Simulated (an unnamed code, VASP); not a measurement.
Two plane-wave programs on LiF

```
CELL_PARAMETERS angstrom
0.00000 2.04171 2.04171
2.04171 0.00000 2.04171
2.04171 2.04171 0.00000
ATOMIC_POSITIONS crystal
Li 0.00000 0.00000 0.00000
F 0.50000 0.50000 0.50000
```

Alike in both runs: task single point; functional LDA; k mesh 8 × 8 × 8; occupations gaussian, width 0.1 eV; no spin polarisation.

|  | VASP | unnamed code |
| --- | --- | --- |
| version | VASP 6.6.1 | unnamed code |
| potentials or method | VASP PAW LDA potentials, release 64 (Li_sv, F), cutoff 520 eV | scalar-relativistic, plane waves, PAW |
| valence electrons in the cell | 10 | 10 |

```tsv
	VASP	unnamed code	unnamed code less VASP
gap on the k mesh at the Fermi level (eV)	8.48	8.48	+0.008
least direct gap on the mesh (eV)	8.48	8.48	+0.008
```

LDA's correlation is that of Perdew and Zunger in VASP and of Perdew and Wang (1992) in the unnamed code.

Noted on VASP's run: the cutoff is short for stress, so the pressure is rough.

Time and hardware:

|  | VASP | unnamed code |
| --- | --- | --- |
| wall time | not given | 0.65 s |
| run on | 1 core | 2 threads |
| processor | Intel Xeon Platinum 8259CL (Skylake/Cascade Lake) | Arm Neoverse V1 |
| launch command | `mpirun -np 1 vasp_std > vasp.out` | `dft run input.yaml --threads 2 --pin off --max-ram 5120MiB --backend cpu --events-out ev --progress --plain --runs-dir out` |

Each time is that of a single run on a shared host, so it is rough. A time includes anything else that the run computed. The unnamed code was a development build. These times show the scale of the cost.
